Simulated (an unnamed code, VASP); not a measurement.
## One calculation of Ta5N, two programs

```xyz
6
Lattice="5.1730 0.0000 0.0000 -2.5865 4.4799 0.0000 0.0000 0.0000 5.1036" Properties=species:S:1:pos:R:3 pbc="T T T"
Ta    2.5865    0.0000    1.0720
Ta   -1.2932    2.2400    1.0720
Ta    1.2932    2.2400    1.0720
Ta    0.0000    2.9866    3.6238
Ta    2.5865    1.4933    3.6238
N     0.0000    0.0000    1.0722
```

Alike in both runs: functional PBE; k mesh 5 × 5 × 3; occupations gaussian, width 0.2 eV; no spin polarisation.

The unnamed code relaxed the structure, and its values are those at the end. VASP's run is a single point on that final structure, the one shown.

|  | VASP | unnamed code |
| --- | --- | --- |
| version | VASP 6.6.1 | unnamed code |
| potentials or method | VASP PAW PBE potentials, release 64 (Ta_pv, N) | scalar-relativistic, plane waves, PAW |
| plane-wave cutoff (eV) | 600 | 420 |
| valence electrons in the cell | 60 | 70 |

```csv
,VASP,unnamed code,unnamed code less VASP
gap on the k mesh at the Fermi level (eV),none,none,-
pressure (GPa),0.3,0.2,-0.14
```

A gap of «none» marks a metal or a gap that the smearing closes. The functional is the same, so the differences come from potentials, cutoffs and numerics. VASP's potentials hold 60 valence electrons a cell and the unnamed code's 70, so a difference there can come from the potentials and not from the codes.

The k mesh is coarse, so the values compare programs but aren't converged. Neither program's run includes spin-orbit coupling.

Time and hardware:

|  | unnamed code | VASP |
| --- | --- | --- |
| wall time | 46 s | not given |
| run on | 1 thread | 1 core |
| processor | Intel Xeon Platinum 8488C (Sapphire Rapids) | Intel Xeon (Emerald Rapids) |
| launch command | `dft run input.yaml --threads 1 --pin off --max-ram 2560MiB --backend cpu --events-out ev --progress --plain --runs-dir out` | `mpirun -np 1 vasp_std > vasp.out` |

Each run was timed once on a shared host, so it is rough. The unnamed code's time covers its whole relaxation, of 14 steps. The unnamed code was a development build. These times show the scale of the cost.
